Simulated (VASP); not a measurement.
HfTa2N4:

```
Hf Ta N
1.0
     2.90690    0.00000    0.00000
    -1.45345    2.51745    0.00000
     0.00000    0.00000   12.04469
Hf Ta N
1 2 4
Direct
  0.00000 0.00000 0.50000
  0.00000 0.00000 0.24274
  0.00000 0.00000 0.75726
  0.66667 0.33333 0.35527
  0.33333 0.66667 0.64473
  0.33333 0.66667 0.86521
  0.66667 0.33333 0.13479
```

The cell was generated, and may not be a known phase.

```yaml
Program: VASP 6.6.1
Task: relaxation of cell and atoms
Functional: PBE
Potentials_or_basis: VASP PAW PBE potentials, release 64 (Hf_pv, Ta_pv, N)
Cutoff: 600 eV
k_mesh: 5 × 5 × 1
Occupations: gaussian, width 0.15 eV
Spin: no spin polarisation
```

At the start: pressure 5.3 GPa; volume 12.59 Å³/atom.

Problem. How do energy, volume and symmetry change on relaxing?

Solution. Over 10 steps the energy falls by 368.7 meV/atom and the volume is 12.97 Å³/atom (+3.0 %); space group P-3m1 (No. 164, to 0.1 Å) before and after.

Step by step:
```
step  energy change (eV)  largest force (eV/Å)  pressure (GPa)  volume (Å³)
   1              0.0000                5.1756            5.33        88.14
   2             -1.8452                3.0660            2.38        92.77
   3             -2.2283                1.6487            0.78        91.36
   4             -2.2326                1.6474            0.86        91.53
   5             -2.4654                0.9866           -5.08        92.71
   6             -2.4788                0.7667           -6.60        93.08
   7             -2.5747                0.3517            0.14        90.58
   8             -2.5748                0.3618           -0.07        90.65
   9             -2.5808                0.0927            0.21        90.75
  10             -2.5811                0.0438            0.31        90.78
```

Final structure:
```
CELL_PARAMETERS angstrom
3.07801 0.00000 0.00000
-1.53900 2.66563 0.00000
0.00000 0.00000 11.06480
ATOMIC_POSITIONS crystal
Hf 0.00000 0.00000 0.50000
Ta 0.00000 0.00000 0.22902
Ta 0.00000 0.00000 0.77098
N 0.66667 0.33333 0.37682
N 0.33333 0.66667 0.62318
N 0.33333 0.66667 0.85846
N 0.66667 0.33333 0.14154
```

Caveat: the k points lie up to 0.57 Å⁻¹ apart in the final cell, too coarse for converged energies and pressures of a metal; the relaxation stopped at a loose force limit of 0.08 eV/Å, so its end isn't a converged minimum.

Run time: the PBE cell relaxation behind this (7 atoms in its input) took 3 min on one MPI rank of Intel Xeon (Emerald Rapids). Launch command: `mpirun -np 1 vasp_std > vasp.out`. The host was shared, so the time is rough.
